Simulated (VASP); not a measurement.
Runs of VASP 6.6.1 on HoAlTe3. The structure is that of space group P6/mmm (No. 191), or close to it. The cells are those of the table. The cell was generated, and may not be a known phase.

```tsv
task	cell	k mesh	gap on the mesh (eV)	pressure (GPa)
single point	a = 6.309, b = 6.309, c = 5.474 Å, angles 90.0, 90.0, 120.0°, 5 atoms	6 × 6 × 8	none	0.0
single point	a = 6.345, b = 6.345, c = 5.409 Å, angles 90.0, 90.0, 120.0°, 5 atoms	3 × 3 × 4	none	0.1
relaxation of cell and atoms	relaxed from a = 6.345, b = 6.345, c = 5.409 Å, angles 90.0, 90.0, 120.0°, 5 atoms	6 × 6 × 8	none	0.0
single point	a = 6.160, b = 6.160, c = 4.340 Å, angles 90.0, 90.0, 120.0°, 5 atoms	3 × 3 × 4	none	(a)
```

Alike in all rows: level PBE; potentials or basis VASP PAW PBE potentials, release 64 (Ho_3, Al, Te), 4f in core; no spin polarisation; cutoff (eV) 500; smearing gaussian 0.1 eV.

Problem. Fill in the values left out.

Solution. (a) 14.5.

Caveats: some runs use coarse meshes; spin-orbit coupling is left out, which moves the levels of the heavy elements; the 4f electrons are frozen in the core, so they carry no moment and show no levels.

A k mesh can miss the band edges, and the runs leave out spin-orbit coupling on Ho, Te.

A gap of «none» marks levels without a gap at the run's occupations.

Wall times with 5 atoms in the input: PBE single point (3 runs), 25 s to 1.7 min each; PBE cell relaxation, 3.6 min. They ran on one MPI rank of Intel Xeon 6975P-C (Granite Rapids). Launch command: `mpirun -np 1 vasp_std > vasp.out`. The times give a sense of scale, and aren't a controlled comparison. The hosts were shared with other jobs.
